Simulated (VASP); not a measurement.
# In4Ru (P4/nbm) in VASP: relaxation of cell and atoms with PBE

Aim: the relaxation of cell and atoms of In4Ru with PBE.

Everything below comes from runs of VASP 6.6.1. Logs are shortened: lines on timing, memory, paths and dates and some standing lists are left out, and cuts for length are marked.

## (1) The cell of the first run

It takes space group P4/nbm (No. 125, tetragonal). Conventional cell: a = 6.260 Å, b = 6.260 Å, c = 5.610 Å, α = 90.00°, β = 90.00°, γ = 90.00°. Within 3.7 Å of In (site symmetry m) lie 2 Ru at 2.72 Å and 11 In at 3.05 to 3.60 Å. Ru (site symmetry 422) has 8 In at 2.72 Å within 3.6 Å.

## (2) Relaxation of cell and atoms, PBE

Input file INCAR:

```
SYSTEM = In4Ru
PREC = Accurate
ENCUT = 600
EDIFF = 1E-6
ISMEAR = 0
SIGMA = 0.2
LREAL = .False.
LASPH = .True.
NELM = 80
ALGO = Fast
ISIF = 3
LWAVE = .False.
LCHARG = .False.
GGA = PE
IBRION = 2
NSW = 36
EDIFFG = -0.08
```

Input file KPOINTS:

```
Automatic mesh
0
Gamma
  3 3 3
  0 0 0
```

Input file POSCAR:

```
In4Ru
1.0
    6.2600000000      0.0000000000      0.0000000000
    0.0000000000      6.2600000000      0.0000000000
    0.0000000000      0.0000000000      5.6100000000
In Ru
8 2
Direct
    0.8250000000      0.3250000000      0.2550000000
    0.1750000000      0.6750000000      0.2550000000
    0.6750000000      0.1750000000      0.7450000000
    0.8250000000      0.6750000000      0.7450000000
    0.3250000000      0.1750000000      0.2550000000
    0.6750000000      0.8250000000      0.2550000000
    0.1750000000      0.3250000000      0.7450000000
    0.3250000000      0.8250000000      0.7450000000
    0.5000000000      0.5000000000      0.0000000000
    0.0000000000      0.0000000000      0.0000000000
```

Potentials or basis: VASP PAW PBE potentials, release 64 (In_d, Ru_pv).

Started as:

```bash
$ cat potpaw_PBE.64/In_d/POTCAR potpaw_PBE.64/Ru_pv/POTCAR > POTCAR
$ mpirun -np 1 vasp_std > vasp.out
```

OUTCAR:

```text
SYSTEM = In4Ru
   PREC = Accurate
   ENCUT = 600
   EDIFF = 1E-6
   ISMEAR = 0
   LREAL = .False.
   LASPH = .True.
   NELM = 80
   ISIF = 3
   GGA = PE
   IBRION = 2
   NSW = 36
   EDIFFG = -0.08

 ion  position               nearest neighbor table
   1  0.825  0.325  0.255-   9 2.72  10 2.72   3 3.05   2 3.10   3 3.15   6 3.27   5 3.27   6 3.27
                             5 3.27   7 3.52   4 3.52   4 3.60   7 3.60
   2  0.175  0.675  0.255-   9 2.72  10 2.72   8 3.05   1 3.10   8 3.15   5 3.27   6 3.27   5 3.27
                             6 3.27   4 3.52   7 3.52   7 3.60   4 3.60
   3  0.675  0.175  0.745-   9 2.72  10 2.72   1 3.05   8 3.10   1 3.15   7 3.27   4 3.27   4 3.27
                             7 3.27   5 3.52   6 3.52   5 3.60   6 3.60
   4  0.825  0.675  0.745-   9 2.72  10 2.72   6 3.05   7 3.10   6 3.15   3 3.27   8 3.27   3 3.27
                             8 3.27   1 3.52   2 3.52   2 3.60   1 3.60
   5  0.325  0.175  0.255-   9 2.72  10 2.72   7 3.05   6 3.10   7 3.15   2 3.27   1 3.27   2 3.27
                             1 3.27   8 3.52   3 3.52   3 3.60   8 3.60
   6  0.675  0.825  0.255-   9 2.72  10 2.72   4 3.05   5 3.10   4 3.15   2 3.27   1 3.27   1 3.27
                             2 3.27   8 3.52   3 3.52   3 3.60   8 3.60
   7  0.175  0.325  0.745-   9 2.72  10 2.72   5 3.05   4 3.10   5 3.15   3 3.27   8 3.27   8 3.27
                             3 3.27   1 3.52   2 3.52   2 3.60   1 3.60
   8  0.325  0.825  0.745-   9 2.72  10 2.72   2 3.05   3 3.10   2 3.15   4 3.27   7 3.27   7 3.27
                             4 3.27   6 3.52   5 3.52   5 3.60   6 3.60
   9  0.500  0.500  0.000-   1 2.72   2 2.72   3 2.72   4 2.72   5 2.72   6 2.72   7 2.72   8 2.72

  10  0.000  0.000  0.000-   1 2.72   2 2.72   3 2.72   4 2.72   5 2.72   6 2.72   7 2.72   8 2.72

  LATTYP: Found a simple tetragonal cell.
 ALAT       =     6.2600000000
 C/A-ratio  =     0.8961661342

  Lattice vectors:

 A1 = (   6.2600000000,   0.0000000000,   0.0000000000)
 A2 = (   0.0000000000,   6.2600000000,   0.0000000000)
 A3 = (   0.0000000000,   0.0000000000,   5.6100000000)

Analysis of symmetry for initial positions (statically):
=====================================================================
 Subroutine PRICEL returns:
 Original cell was already a primitive cell.

 Routine SETGRP: Setting up the symmetry group for a
 simple tetragonal supercell.

 Subroutine GETGRP returns: Found 16 space group operations
 (whereof  8 operations were pure point group operations)
 out of a pool of 16 trial point group operations.

The static configuration has the point symmetry D_4 .
 The point group associated with its full space group is D_4h.

Analysis of symmetry for dynamics (positions and initial velocities):
=====================================================================
 Subroutine PRICEL returns:
 Original cell was already a primitive cell.

 Routine SETGRP: Setting up the symmetry group for a
 simple tetragonal supercell.

 Subroutine GETGRP returns: Found 16 space group operations
 (whereof  8 operations were pure point group operations)
 out of a pool of 16 trial point group operations.

The dynamic configuration has the point symmetry D_4 .
 The point group associated with its full space group is D_4h.

 Subroutine INISYM returns: Found 16 space group operations
 (whereof  8 operations are pure point group operations),
 and found     1 'primitive' translations

----------------------------------------------------------------------------------------

                                     Primitive cell

  volume of cell :     219.8424

  direct lattice vectors                    reciprocal lattice vectors
     6.260000000  0.000000000  0.000000000     0.159744409  0.000000000  0.000000000
     0.000000000  6.260000000  0.000000000     0.000000000  0.159744409  0.000000000
     0.000000000  0.000000000  5.610000000     0.000000000  0.000000000  0.178253119

  length of vectors
     6.260000000  6.260000000  5.610000000     0.159744409  0.159744409  0.178253119

  position of ions in fractional coordinates (direct lattice)
     0.825000000  0.325000000  0.255000000
     0.175000000  0.675000000  0.255000000
     0.675000000  0.175000000  0.745000000
     0.825000000  0.675000000  0.745000000
     0.325000000  0.175000000  0.255000000
     0.675000000  0.825000000  0.255000000
     0.175000000  0.325000000  0.745000000
     0.325000000  0.825000000  0.745000000
     0.500000000  0.500000000  0.000000000
     0.000000000  0.000000000  0.000000000

  ion indices of the primitive-cell ions
   primitive index   ion index
                 1           1
                 2           2
                 3           3
                 4           4
                 5           5
                 6           6
                 7           7
                 8           8
                 9           9
                10          10

----------------------------------------------------------------------------------------

 KPOINTS: Automatic mesh

Automatic generation of k-mesh.
 Grid dimensions read from file:
 generate k-points for:    3    3    3

 Generating k-lattice:

  Cartesian coordinates                     Fractional coordinates (reciprocal lattice)
     0.053248136  0.000000000  0.000000000     0.333333333  0.000000000  0.000000000
     0.000000000  0.053248136  0.000000000     0.000000000  0.333333333  0.000000000
     0.000000000  0.000000000  0.059417706     0.000000000  0.000000000  0.333333333

  Length of vectors
     0.053248136  0.053248136  0.059417706

  Shift w.r.t. Gamma in fractional coordinates (k-lattice)
     0.000000000  0.000000000  0.000000000

 Subroutine IBZKPT returns following result:
 ===========================================

 Found      6 irreducible k-points:

 Following reciprocal coordinates:
            Coordinates               Weight
  0.000000  0.000000  0.000000      1.000000
  0.333333  0.000000  0.000000      4.000000
  0.333333  0.333333  0.000000      4.000000
  0.000000  0.000000  0.333333      2.000000
  0.333333  0.000000  0.333333      8.000000
  0.333333  0.333333  0.333333      8.000000
   k-points           NKPTS =      6   k-points in BZ     NKDIM =      6   number of bands    NBANDS=     79
   number of dos      NEDOS =    301   number of ions     NIONS =     10
   total plane-waves  NPLWV = 120000
   dimension x,y,z NGX =    50 NGY =   50 NGZ =   48
   dimension x,y,z NGXF=   100 NGYF=  100 NGZF=   96
   ions per type =               8   2
   NGX,Y,Z   is equivalent  to a cutoff of  13.28, 13.28, 14.22 a.u.
   NGXF,Y,Z  is equivalent  to a cutoff of  26.56, 26.56, 28.45 a.u.
 SYSTEM =  In4Ru
   PREC   = accura    normal or accurate (medium, high low for compatibility)
   ISTART =      0    job   : 0-new  1-cont  2-samecut
   ICHARG =      2    charge: 1-file 2-atom 10-const
   ISPIN  =      1    spin polarized calculation?
   LNONCOLLINEAR =      F non collinear calculations
   LSORBIT =      F    spin-orbit coupling
   LASPH  =      T    aspherical Exc in radial PAW
   ENCUT  =  600.0 eV  44.10 Ry    6.64 a.u.  12.50 12.50 11.20*2*pi/ulx,y,z
   NELM   =     80;   NELMIN=  2; NELMDL= -5     # of ELM steps
   EDIFF  = 0.1E-05   stopping-criterion for ELM
   LREAL  =      F    real-space projection
   EDIFFG = -.8E-01   stopping-criterion for IOM
   NSW    =     36    number of steps for IOM
   IBRION =      2    ionic relax: 0-MD 1-quasi-New 2-CG
   NFREE  =      1    steps in history (QN), initial steepest desc. (CG)
   ISIF   =      3    stress and relaxation
   ISYM   =      2    0-nonsym 1-usesym 2-fastsym
   POTIM  = 0.5000    time-step for ionic-motion
   TEBEG  =    0.0;   TEEND  =   0.0 temperature during run
   PSTRESS=    0.0 pullay stress
   NELECT =     132.0000    total number of electrons
   NUPDOWN=      -1.0000    fix difference up-down
   EMIN   =  10.00;   EMAX   =-10.00  energy-range for DOS
   EFERMI =   0.00;   METHOD = LEGACY
   ISMEAR =     0;   SIGMA  =   0.20  broadening in eV -4-tet -1-fermi 0-gaus
   EFERMI_NEDOS =   21; number of points for ismear=-14 and -15
   IALGO  =     68    algorithm
   IMIX   =      4    mixing-type and parameters
     AMIX     =   0.40;   BMIX     =  1.00
     AMIX_MAG =   1.60;   BMIX_MAG =  1.00
  volume/ion in A,a.u.               =      21.98       148.36
  Fermi-wavevector in a.u.,A,eV,Ry     =   1.381112  2.609924 25.952718  1.907471
  Thomas-Fermi vector in A             =   2.505927
   LORBIT       =      0    0 simple, 1 ext, 2 COOP (PROOUT), +10 PAW based schemes
   GGA     = PE    functional components
   LHFCALC =     F    Hartree Fock is set to
   AEXX    =    0.0000 exact exchange contribution
   IVDW    =     0    specifies the selected vdW correction
   LEPSILON=     F    determine dielectric tensor
   LRPA    =     F    only Hartree local field effects (RPA)
 conjugate gradient relaxation of ions
 non-spin polarized calculation
 RMM-DIIS sequential band-by-band and
 Gauss-broadening in eV      SIGMA  =   0.20
  energy-cutoff  :      600.00
  volume of cell :      219.84
 maximum number of plane-waves:      7361
 NGX is ok and might be reduce to    50

--------------------------------------- Ionic step        1  -------------------------------------------

 number of electron     131.9999951 magnetization

 Free energy of the ion-electron system (eV)
  ---------------------------------------------------
  ext. energy  EPLUGINS =         0.00000000
  ---------------------------------------------------
  free energy    TOTEN  =       -37.52326821 eV

  energy without entropy =      -37.35999233  energy(sigma->0) =      -37.44163027

------------------------ aborting loop because EDIFF is reached ----------------------------------------

  FORCE on cell =-STRESS in cart. coord.  units (eV):
  Direction    XX          YY          ZZ          XY          YZ          ZX
  --------------------------------------------------------------------------------------
  -------------------------------------------------------------------------------------
  Total        8.3639112      8.3639112      8.6924868      0.0000000      0.0000000      0.0000000
  in kB       60.9548783     60.9548783     63.3494860      0.0000000      0.0000000      0.0000000
  external PRESSURE =      61.7530809 kB  Pullay stress =       0.0000000 kB
[... 113 lines left out ...]
  FREE ENERGIE OF THE ION-ELECTRON SYSTEM (eV)
  ---------------------------------------------------
  free  energy   TOTEN  =       -37.8524453570 eV

  energy  without entropy=      -37.6728455782  energy(sigma->0) =      -37.76264547

[... ionic steps 4 to 16 ...]

--------------------------------------- Ionic step       17  -------------------------------------------

 number of electron     131.9999899 magnetization

------------------------ aborting loop because EDIFF is reached ----------------------------------------

  FORCE on cell =-STRESS in cart. coord.  units (eV):
  Direction    XX          YY          ZZ          XY          YZ          ZX
  --------------------------------------------------------------------------------------
  -------------------------------------------------------------------------------------
  Total        0.2335190      0.2335190      1.9355025      0.0000000      0.0000000      0.0000000
  in kB        1.4999430      1.4999430     12.4321515      0.0000000      0.0000000      0.0000000
  external PRESSURE =       5.1440125 kB  Pullay stress =       0.0000000 kB
[... 73 lines left out ...]
  energy  without entropy=      -38.3064192160  energy(sigma->0) =      -38.35293615

--------------------------------------- Ionic step       19  -------------------------------------------

 number of electron     131.9999990 magnetization

 Free energy of the ion-electron system (eV)
  ---------------------------------------------------
  ext. energy  EPLUGINS =         0.00000000
  ---------------------------------------------------
  free energy    TOTEN  =       -38.40361478 eV

  energy without entropy =      -38.30974430  energy(sigma->0) =      -38.35667954

 E-fermi :   7.0798     XC(G=0): -10.2534

 val. band max:        6.9472511408   @ k =   0.3333   0.0000   0.0000
 cond. band min:       7.1019374964   @ k =   0.3333   0.3333   0.0000
 fundamental gap:      0.1546863556
 Fermi energy:         7.0798327317

 k-point     1 :       0.0000    0.0000    0.0000
  band No.  band energies     occupation
      1     -34.7466      2.00000
      2     -34.7466      2.00000
      3     -34.7455      2.00000
      4     -34.7455      2.00000
      5     -34.6961      2.00000
      6     -34.6952      2.00000
[... 475 lines left out ...]
     77      11.3796      0.00000
     78      11.6274      0.00000
 [bands above 78 left out]

------------------------ aborting loop because EDIFF is reached ----------------------------------------

  FORCE on cell =-STRESS in cart. coord.  units (eV):
  Direction    XX          YY          ZZ          XY          YZ          ZX
  --------------------------------------------------------------------------------------
  -------------------------------------------------------------------------------------
  Total        0.3103745      0.3103745     -0.2249812      0.0000000     -0.0000000      0.0000000
  in kB        1.9736406      1.9736406     -1.4306334      0.0000000     -0.0000000      0.0000000
  external PRESSURE =       0.8388826 kB  Pullay stress =       0.0000000 kB
[... 25 lines left out ...]
  FREE ENERGIE OF THE ION-ELECTRON SYSTEM (eV)
  ---------------------------------------------------
  free  energy   TOTEN  =       -38.4036147781 eV

  energy  without entropy=      -38.3097442969  energy(sigma->0) =      -38.35667954

 reached required accuracy - stopping structural energy minimisation
```

Wall time 29 min (1 thread of Intel Xeon 6975P-C (Granite Rapids), shared host); peak memory 0.42 GiB.

What came out:

* Free energy: -38.4036 eV
* Relaxed volume: 25.20 Å³/atom
* Relaxed cell: a = 6.452 Å, b = 6.452 Å, c = 6.053 Å, α = 90.00°, β = 90.00°, γ = 90.00°
* Space group after relaxing (to 0.1 Å): P4/nbm (No. 125)
* Energy gained by relaxing: 88.0 meV/atom
* Ionic steps: 19
* Pressure after relaxing: 0.1 GPa
* Largest force after relaxing: 0.064 eV/Å
* Band gap on the k mesh: zero (bands 66 and 67 overlap by 0.94 eV)

Forces on the atoms (eV/Å):
```
In  -0.044 -0.044 -0.017
In   0.044  0.044 -0.017
In   0.044  0.044  0.017
In  -0.044  0.044  0.017
In  -0.044  0.044 -0.017
In   0.044 -0.044 -0.017
In   0.044 -0.044  0.017
In  -0.044 -0.044  0.017
Ru   0.000  0.000  0.000
Ru   0.000  0.000  0.000
```

The path:
| step | energy change (eV) | largest force (eV/Å) | pressure (GPa) | volume (Å³) |
| --- | --- | --- | --- | --- |
| 1 | 0.0000 | 0.3462 | 6.18 | 219.84 |
| 2 | -0.2358 | 0.4131 | -2.70 | 247.92 |
| 3 | -0.3292 | 0.3123 | -0.11 | 237.41 |
| 4 | -0.3639 | 0.2758 | -0.12 | 237.96 |
| 5 | -0.4449 | 0.2022 | -0.10 | 239.59 |
| 6 | -0.5403 | 0.1932 | 0.16 | 242.83 |
| 7 | -0.5612 | 0.4484 | 0.88 | 249.18 |
| 8 | -0.5798 | 0.3201 | 0.66 | 246.48 |
| 9 | -0.6213 | 0.2439 | 0.09 | 249.92 |
| 10 | -0.6375 | 0.1780 | -2.51 | 260.44 |
| 11 | -0.6511 | 0.1681 | -1.78 | 256.57 |
| 12 | -0.6743 | 0.1611 | -1.78 | 256.68 |
| 13 | -0.7316 | 0.1499 | -1.81 | 256.99 |
| 14 | -0.7710 | 0.2808 | -1.72 | 257.55 |
| 15 | -0.8267 | 0.1969 | -0.44 | 252.62 |
| 16 | -0.8379 | 0.1313 | 0.60 | 249.06 |
| 17 | -0.8613 | 0.0857 | 0.51 | 249.44 |
| 18 | -0.8762 | 0.0612 | 0.44 | 250.01 |
| 19 | -0.8803 | 0.0640 | 0.08 | 251.96 |

Final structure:
```
CELL_PARAMETERS angstrom
6.45178 0.00000 0.00000
0.00000 6.45178 0.00000
0.00000 0.00000 6.05298
ATOMIC_POSITIONS crystal
In 0.76775 0.26775 0.25401
In 0.23225 0.73225 0.25401
In 0.73225 0.23225 0.74599
In 0.76775 0.73225 0.74599
In 0.26775 0.23225 0.25401
In 0.73225 0.76775 0.25401
In 0.23225 0.26775 0.74599
In 0.26775 0.76775 0.74599
Ru 0.50000 0.50000 0.00000
Ru 0.00000 0.00000 0.00000
```

Caveat: the k points lie up to 0.35 Å⁻¹ apart in the final cell, too coarse for converged energies and pressures of a metal; spin-orbit coupling is left out, which moves the levels of the heavy elements; the relaxation stopped at a loose force limit of 0.08 eV/Å, so its end isn't a converged minimum.

The gap in the log of VASP goes by the Fermi energy; the results here count the filled bands.